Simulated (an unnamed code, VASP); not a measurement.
**YC12 in VASP and in the unnamed code**

```
CELL_PARAMETERS angstrom
5.85155 0.00000 0.00000
-2.92578 5.06759 0.00000
0.00000 0.00000 2.21633
ATOMIC_POSITIONS crystal
Y 0.00000 0.00000 0.50000
C 0.85027 0.53883 0.78300
C 0.68855 0.53883 0.21700
C 0.31145 0.85027 0.21700
C 0.68855 0.14973 0.78300
C 0.14973 0.68855 0.78300
C 0.53883 0.68855 0.21700
C 0.46117 0.14973 0.21700
C 0.31145 0.46117 0.78300
C 0.14973 0.46117 0.21700
C 0.53883 0.85027 0.78300
C 0.85027 0.31145 0.21700
C 0.46117 0.31145 0.78300
```

Alike in both runs: task relaxation of cell and atoms; functional PBE; k mesh 3 × 3 × 8; occupations gaussian, width 0.1 eV; no spin polarisation.

|  | VASP | unnamed code |
| --- | --- | --- |
| version | VASP 6.6.1 | unnamed code |
| potentials or method | VASP PAW PBE potentials, release 64 (Y_sv, C), cutoff 600 eV | scalar-relativistic, plane waves, PAW |
| valence electrons in the cell | 59 | 59 |

|  | VASP | unnamed code | unnamed code less VASP |
| --- | --- | --- | --- |
| gap on the k mesh at the Fermi level, each at its own relaxed structure (eV) | none | none | - |
| relaxed volume (Å³/atom) | 8.95 | 10.82 | +1.869 |
| relaxed cell length with the largest relative difference (Å) | 7.310 | 8.036 | +0.7262 |

A gap of «none» marks a metal or a gap that the smearing closes. One of these differences is far larger than is usual between the two programs; its cause wasn't traced.

The k mesh is coarse, so the values compare programs but aren't converged. Noted on VASP's run: the volume moved by over 15 %.

Cost of the runs:

- unnamed code: 5.0 min of wall time on 1 thread of an Intel Xeon at 2.5 GHz (Skylake/Cascade Lake), started by `dft run input.yaml --threads 1 --pin off --max-ram 2560MiB --backend cpu --events-out ev --progress --plain --runs-dir out`.

Each run was timed once on a host shared with other jobs, which can slow it. The unnamed code's time covers its whole relaxation, of 20 steps. The unnamed code was a development build. These times show the scale of the cost.
